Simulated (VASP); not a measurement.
# AlN: single point with PBEsol

AlN:

```
CELL_PARAMETERS angstrom
3.14492 0.00000 0.00000
-1.57246 2.72358 0.00000
0.00000 0.00000 4.95251
ATOMIC_POSITIONS crystal
Al 0.33333 0.66667 0.99850
Al 0.66667 0.33333 0.49850
N 0.33333 0.66667 0.38350
N 0.66667 0.33333 0.88350
```

- Program: VASP 6.6.1
- Task: single point
- Functional: PBEsol
- Potentials or basis: VASP PAW PBE potentials, release 64 (Al, N)
- Cutoff: 600 eV
- k mesh: 9 × 9 × 4
- Occupations: gaussian, width 0.01 eV
- Spin: no spin polarisation
- Dipole correction: no
- Further INCAR settings: ALGO = Normal; EDIFF = 1e-06; NBANDS = 16

* Pressure: -3.1 GPa
* Band gap on the k mesh: 3.91 eV

Stress tensor (GPa, compression positive):
```
-4.55  0.00  0.00
 0.00 -4.55  0.00
 0.00  0.00 -0.18
```

Levels at points of the mesh, in eV from the valence-band top:
```
           k point  band 5  band 6  band 7  band 8  band 9  band 10  band 11  band 12
(0.00, 0.00, 0.00)   -1.05   -0.35   -0.35    0.00    3.91     6.19    10.40    10.67
(0.00, 0.00, 0.50)   -0.71   -0.71   -0.71   -0.71    6.11     6.11    10.06    10.06
```

Wall time 38 s on 1 thread of Intel Xeon 8259CL (shared host), peak memory 0.18 GiB.

Caveat: the cell stands under tension; the PAW data sets were made with another functional, which shifts forces and pressure a little.
